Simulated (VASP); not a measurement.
# Al3Cu (P1) in VASP: notebook, part 2 of 2

VASP 6.6.1.

## Step 3: Single point, PBEsol

Contents of INCAR:

```
SYSTEM = Al3Cu
PREC = Accurate
ENCUT = 520
EDIFF = 1E-6
ISMEAR = 0
SIGMA = 0.1
LREAL = .FALSE.
LASPH = .TRUE.
NELM = 60
ALGO = Fast
ISIF = 2
LWAVE = .FALSE.
LCHARG = .FALSE.
GGA = PS
NBANDS = 18
```

Contents of KPOINTS:

```
Automatic mesh
0
G
  10 10 4
  0 0 0
```

Contents of POSCAR:

```
Al3Cu
1.0
    2.7556511709      0.0068593713      0.0121407218
    0.0068593713      2.8282971855      0.0047033599
    0.0328311123      0.0127188925      7.5882174053
Al Cu
3 1
Direct
   -0.0228853893     -0.0222252180      0.4968470408
    0.4830251217      0.4898903899      0.2382610015
    0.4760903076      0.5384974517      0.7670720734
    0.0095014776      0.0128975920      0.0065834851
```

Potentials or basis: VASP PAW PBE potentials, release 64 (Al, Cu).

Started as:

```
cat potpaw_PBE.64/Al/POTCAR potpaw_PBE.64/Cu/POTCAR > POTCAR
mpirun -np 1 vasp_std > vasp.out
```

OUTCAR:

```text
SYSTEM = Al3Cu
   PREC = Accurate
   ENCUT = 520
   EDIFF = 1E-6
   ISMEAR = 0
   LREAL = .FALSE.
   LASPH = .TRUE.
   NELM = 60
   ISIF = 2
   GGA = PS

 ion  position               nearest neighbor table
   1  0.977  0.978  0.497-   3 2.76   2 2.77   3 2.77   2 2.77   2 2.79   2 2.80   3 2.93   3 2.95

   2  0.483  0.490  0.238-   4 2.59   4 2.64   4 2.64   4 2.71   1 2.77   1 2.77   1 2.79   1 2.80

   3  0.476  0.538  0.767-   4 2.59   4 2.67   4 2.71   1 2.76   1 2.77   4 2.77   1 2.93   1 2.95

   4  0.010  0.013  0.007-   2 2.59   3 2.59   2 2.64   2 2.64   3 2.67   2 2.71   3 2.71   3 2.77

  LATTYP: Found a triclinic cell.
 ALAT       =     2.7556864524
 B/A-ratio  =     2.7536874092
 C/A-ratio  =     1.0263538552
 COS(alpha) =     0.0033495449
 COS(beta)  =     0.0049217093
 COS(gamma) =     0.0087363115

  Lattice vectors:

 A1 = (  -2.7556511709,  -0.0068593713,  -0.0121407218)
 A2 = (  -0.0328311123,  -0.0127188925,  -7.5882174053)
 A3 = (  -0.0068593713,  -2.8282971855,  -0.0047033599)

Analysis of symmetry for initial positions (statically):
=====================================================================
 Subroutine PRICEL returns:
 Original cell was already a primitive cell.

 Routine SETGRP: Setting up the symmetry group for a
 triclinic supercell.

 Subroutine GETGRP returns: Found  1 space group operations
 (whereof  1 operations were pure point group operations)
 out of a pool of  2 trial point group operations.

The static configuration has the point symmetry C_1 .

Analysis of symmetry for dynamics (positions and initial velocities):
=====================================================================
 Subroutine PRICEL returns:
 Original cell was already a primitive cell.

 Routine SETGRP: Setting up the symmetry group for a
 triclinic supercell.

 Subroutine GETGRP returns: Found  1 space group operations
 (whereof  1 operations were pure point group operations)
 out of a pool of  2 trial point group operations.

The dynamic configuration has the point symmetry C_1 .

 Subroutine INISYM returns: Found  1 space group operations
 (whereof  1 operations are pure point group operations),
 and found     1 'primitive' translations

----------------------------------------------------------------------------------------

                                     Primitive cell

  volume of cell :      59.1394

  direct lattice vectors                    reciprocal lattice vectors
     2.755651171  0.006859371  0.012140722     0.362899729 -0.000877520 -0.001568648
     0.006859371  2.828297185  0.004703360    -0.000877520  0.353572741 -0.000588840
     0.032831112  0.012718893  7.588217405    -0.000580075 -0.000217749  0.131786131

  length of vectors
     2.755686452  2.828309414  7.588299088     0.362904180  0.353574320  0.131787588

  position of ions in fractional coordinates (direct lattice)
     0.977114611  0.977774782  0.496847041
     0.483025122  0.489890390  0.238261001
     0.476090308  0.538497452  0.767072073
     0.009501478  0.012897592  0.006583485

  ion indices of the primitive-cell ions
   primitive index   ion index
                 1           1
[... 27 lines left out ...]

 Found    204 irreducible k-points:

 Following reciprocal coordinates:
            Coordinates               Weight
  0.000000  0.000000  0.000000      1.000000
  0.100000  0.000000 -0.000000      2.000000
  0.200000  0.000000 -0.000000      2.000000
  0.300000 -0.000000  0.000000      2.000000
  0.400000  0.000000  0.000000      2.000000
  0.500000  0.000000  0.000000      1.000000
[... 16 lines left out ...]
 -0.400000  0.200000 -0.000000      2.000000
 -0.300000  0.200000 -0.000000      2.000000
 [... further k-points ...]
   k-points           NKPTS =    204   k-points in BZ     NKDIM =    204   number of bands    NBANDS=     18
   number of dos      NEDOS =    301   number of ions     NIONS =      4
   total plane-waves  NPLWV =  26880
   dimension x,y,z NGX =    20 NGY =   24 NGZ =   56
   dimension x,y,z NGXF=    40 NGYF=   48 NGZF=  112
   ions per type =               3   1
   NGX,Y,Z   is equivalent  to a cutoff of  12.07, 14.11, 12.27 a.u.
   NGXF,Y,Z  is equivalent  to a cutoff of  24.13, 28.21, 24.54 a.u.
 SYSTEM =  Al3Cu
   PREC   = accura    normal or accurate (medium, high low for compatibility)
   ISTART =      0    job   : 0-new  1-cont  2-samecut
   ICHARG =      2    charge: 1-file 2-atom 10-const
   ISPIN  =      1    spin polarized calculation?
   LNONCOLLINEAR =      F non collinear calculations
   LSORBIT =      F    spin-orbit coupling
   LASPH  =      T    aspherical Exc in radial PAW
   ENCUT  =  520.0 eV  38.22 Ry    6.18 a.u.   5.12  5.26 14.11*2*pi/ulx,y,z
   NELM   =     60;   NELMIN=  2; NELMDL= -5     # of ELM steps
   EDIFF  = 0.1E-05   stopping-criterion for ELM
   LREAL  =      F    real-space projection
   EDIFFG = 0.1E-04   stopping-criterion for IOM
   NSW    =      0    number of steps for IOM
   IBRION =     -1    ionic relax: 0-MD 1-quasi-New 2-CG
   NFREE  =      0    steps in history (QN), initial steepest desc. (CG)
   ISIF   =      2    stress and relaxation
   ISYM   =      2    0-nonsym 1-usesym 2-fastsym
   POTIM  = 0.5000    time-step for ionic-motion
   TEBEG  =    0.0;   TEEND  =   0.0 temperature during run
   PSTRESS=    0.0 pullay stress
   NELECT =      20.0000    total number of electrons
   NUPDOWN=      -1.0000    fix difference up-down
   EMIN   =  10.00;   EMAX   =-10.00  energy-range for DOS
   EFERMI =   0.00;   METHOD = LEGACY
   ISMEAR =     0;   SIGMA  =   0.10  broadening in eV -4-tet -1-fermi 0-gaus
   EFERMI_NEDOS =   21; number of points for ismear=-14 and -15
   IALGO  =     68    algorithm
   IMIX   =      4    mixing-type and parameters
     AMIX     =   0.40;   BMIX     =  1.00
     AMIX_MAG =   1.60;   BMIX_MAG =  1.00
  volume/ion in A,a.u.               =      14.78        99.77
  Fermi-wavevector in a.u.,A,eV,Ry     =   1.140580  2.155384 17.700136  1.300923
  Thomas-Fermi vector in A             =   2.277282
   LORBIT       =      0    0 simple, 1 ext, 2 COOP (PROOUT), +10 PAW based schemes
   GGA     = PS    functional components
   LHFCALC =     F    Hartree Fock is set to
   AEXX    =    0.0000 exact exchange contribution
   IVDW    =     0    specifies the selected vdW correction
   LEPSILON=     F    determine dielectric tensor
   LRPA    =     F    only Hartree local field effects (RPA)
 non-spin polarized calculation
 RMM-DIIS sequential band-by-band and
 Gauss-broadening in eV      SIGMA  =   0.10
  energy-cutoff  :      520.00
  volume of cell :       59.14
 maximum number of plane-waves:      1616
   NGX = 11   NGY = 11   NGZ = 29

 number of electron      20.0000011 magnetization

 Free energy of the ion-electron system (eV)
  ---------------------------------------------------
  ext. energy  EPLUGINS =         0.00000000
  ---------------------------------------------------
  free energy    TOTEN  =       -16.87510966 eV

  energy without entropy =      -16.86836018  energy(sigma->0) =      -16.87173492

 E-fermi :   8.3097     XC(G=0): -10.9194

 val. band max:        8.3046573512   @ k =  -0.2000   0.3000   0.5000
 cond. band min:       8.3114650778   @ k =  -0.3000   0.1000   0.5000
 fundamental gap:      0.0068077266
 Fermi energy:         8.3097354694

 k-point     1 :       0.0000    0.0000    0.0000
  band No.  band energies     occupation
      1      -2.9284      2.00000
      2      -0.5190      2.00000
      3       0.0303      2.00000
      4       4.0964      2.00000
      5       4.1571      2.00000
      6       4.9230      2.00000
[... 481 lines left out ...]
      5       4.4861      2.00000
      6       4.5745      2.00000
[... 10 lines left out ...]
     17      16.4998      0.00000
     18      17.5070      0.00000

 [... further k-points ...]

------------------------ aborting loop because EDIFF is reached ----------------------------------------

  FORCE on cell =-STRESS in cart. coord.  units (eV):
  Direction    XX          YY          ZZ          XY          YZ          ZX
  --------------------------------------------------------------------------------------
  -------------------------------------------------------------------------------------
  Total       -0.0972718     -1.1240541      0.2608346     -0.1859087     -0.0293364     -0.1811105
  in kB       -2.6352420    -30.4523514      7.0664111     -5.0365527     -0.7947688     -4.9065615
  external PRESSURE =      -8.6737274 kB  Pullay stress =       0.0000000 kB

 VOLUME and BASIS-vectors are now :
 -----------------------------------------------------------------------------
  energy-cutoff  :      520.00
  volume of cell :       59.14
      direct lattice vectors                 reciprocal lattice vectors
     2.755651171  0.006859371  0.012140722     0.362899729 -0.000877520 -0.001568648
     0.006859371  2.828297185  0.004703360    -0.000877520  0.353572741 -0.000588840
     0.032831112  0.012718893  7.588217405    -0.000580075 -0.000217749  0.131786131

 POSITION                                       TOTAL-FORCE (eV/Angst)
 -----------------------------------------------------------------------------------
      2.71561      2.77846      3.78665        -0.021599      0.168669      0.236447
      1.34223      1.39190      1.81614         0.082144      0.054141     -0.786965
      1.34082      1.53605      5.82902         0.115875     -0.256728      0.686377
      0.02649      0.03663      0.05013        -0.176420      0.033918     -0.135860
 -----------------------------------------------------------------------------------
    total drift:                                0.000545     -0.000272     -0.000880

  FREE ENERGIE OF THE ION-ELECTRON SYSTEM (eV)
  ---------------------------------------------------
  free  energy   TOTEN  =       -16.8751096565 eV

  energy  without entropy=      -16.8683601806  energy(sigma->0) =      -16.87173492
```

OSZICAR:

```text
N       E                     dE             d eps       ncg     rms          rms(c)
DAV:   1     0.722384899978E+02    0.72238E+02   -0.82582E+03  7360   0.115E+03
DAV:   2    -0.155388303207E+02   -0.87777E+02   -0.81398E+02  7498   0.213E+02
DAV:   3    -0.199227483506E+02   -0.43839E+01   -0.42068E+01 10066   0.527E+01
DAV:   4    -0.200292465742E+02   -0.10650E+00   -0.10596E+00 10580   0.673E+00
DAV:   5    -0.200315860346E+02   -0.23395E-02   -0.23391E-02 10638   0.998E-01    0.195E+01
RMM:   6    -0.286359499526E+02   -0.86044E+01   -0.82703E+01 10072   0.123E+02    0.183E+01
RMM:   7    -0.178706542519E+02    0.10765E+02   -0.25038E+01  8452   0.708E+01    0.589E+00
RMM:   8    -0.168744968492E+02    0.99616E+00   -0.41863E+00  8431   0.293E+01    0.986E-01
RMM:   9    -0.168715130498E+02    0.29838E-02   -0.36384E-01  9572   0.359E+00    0.322E-01
RMM:  10    -0.168752042396E+02   -0.36912E-02   -0.57742E-02  9454   0.183E+00    0.272E-01
RMM:  11    -0.168812053957E+02   -0.60012E-02   -0.49222E-02  9552   0.283E+00    0.654E-01
RMM:  12    -0.168754639023E+02    0.57415E-02   -0.26083E-02  9195   0.255E+00    0.211E-01
RMM:  13    -0.168751804279E+02    0.28347E-03   -0.17225E-03 10172   0.334E-01    0.810E-02
RMM:  14    -0.168754617763E+02   -0.28135E-03   -0.45450E-04  9930   0.277E-01    0.148E-01
RMM:  15    -0.168750930856E+02    0.36869E-03   -0.11064E-03  9700   0.467E-01    0.263E-02
RMM:  16    -0.168751069552E+02   -0.13870E-04   -0.16657E-04 10785   0.107E-01    0.181E-02
RMM:  17    -0.168751092958E+02   -0.23405E-05   -0.22664E-05 10022   0.317E-02    0.245E-02
RMM:  18    -0.168751096565E+02   -0.36071E-06   -0.33686E-06  7928   0.232E-02
   1 F= -.16875110E+02 E0= -.16871735E+02  d E =-.674948E-02
```

stdout:

```text
POSCAR found type information on POSCAR AlCu
 POSCAR found :  2 types and       4 ions
 scaLAPACK will be used
 -----------------------------------------------------------------------------
|                                                                             |
|                                                                             |
|     You enforced a specific xc type in the INCAR file but a different       |
|     I HOPE YOU KNOW WHAT YOU ARE DOING!                                     |
|                                                                             |
 -----------------------------------------------------------------------------

 LDA part: xc-table for (Slater+PW92), standard interpolation
 POSCAR, INCAR and KPOINTS ok, starting setup
 FFT: planning ... GRIDC
 FFT: planning ... GRID_SOFT
 FFT: planning ... GRID
 WAVECAR not read
 entering main loop
```

Wall time 6.2 min (1 thread of Intel Xeon 8259CL, shared host); peak memory 0.32 GiB.

Results:

```
Free energy            : -16.8751 eV
Pressure               : -0.9 GPa
Largest force          : 0.793 eV/Å
Band gap on the k mesh : zero (bands 10 and 11 overlap by 5.97 eV)
```

Forces in eV/Å, atoms in the order of the input:
```
Al  -0.022  0.169  0.236
Al   0.082  0.054 -0.787
Al   0.116 -0.257  0.686
Cu  -0.176  0.034 -0.136
```

Caveat: the PAW data sets were made with another functional, which shifts forces and pressure a little.
